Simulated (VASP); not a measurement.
Write the native input for VASP 6.6.1 that does the following.

```yaml
Task: single point
Functional: PBE
Potentials_or_basis: VASP PAW PBE potentials, release 64 (Rb_sv, Zr_sv, O)
Cutoff: 600 eV
k_mesh: 6 × 6 × 4
Occupations: gaussian, width 0.1 eV
Spin: no spin polarisation
Dipole_correction: no
Further_INCAR_settings: ALGO = Normal; EDIFF = 1e-06; NBANDS = 24
```

The structure of RbZrO2 lies in POSCAR:

```
RbZrO2
1.0
    3.2670514005      0.0000000000      0.0000000000
   -1.6335257003      2.8293495083      0.0000000000
    0.0000000000      0.0000000000      6.7900484984
Rb Zr O
1 1 2
Direct
    0.0000000000      0.0000000000      0.5000000000
    0.0000000000      0.0000000000      0.0000000000
    0.3333333333      0.6666666667      0.1786063181
    0.6666666667      0.3333333333      0.8213936819
```

The input as run:

INCAR

```
SYSTEM = RbZrO2
PREC = Accurate
ENCUT = 600
EDIFF = 1E-6
ISMEAR = 0
SIGMA = 0.1
LREAL = .False.
LASPH = .True.
NELM = 120
ALGO = Normal
ISIF = 2
LWAVE = .False.
LCHARG = .False.
GGA = PE
NBANDS = 24
GGA_COMPAT = .False.
```

KPOINTS

```
regular mesh
0
Gamma
  6 6 4
  0 0 0
```

Potentials or basis: VASP PAW PBE potentials, release 64 (Rb_sv, Zr_sv, O).

Command:

```sh
$ cat potpaw_PBE.64/Rb_sv/POTCAR potpaw_PBE.64/Zr_sv/POTCAR potpaw_PBE.64/O/POTCAR > POTCAR
$ mpirun -np 1 vasp_std > vasp.out
```

Results of the run:

| Quantity | Value |
| --- | --- |
| Pressure | 0.3 GPa |
| Largest force | 0.034 eV/Å |
| Band gap on the k mesh | zero (an odd number of electrons rules out a gap without spin polarisation) |

Caveat: the k points lie up to 0.37 Å⁻¹ apart, too coarse for converged energies and pressures of a metal; an odd number of electrons without spin polarisation forces a metal; a magnetic or distorted state may lie lower.

Run time: 64 s on 1 thread of Intel(R) Xeon(R) Processor (Emerald Rapids), on a shared host, peak memory 0.22 GiB.
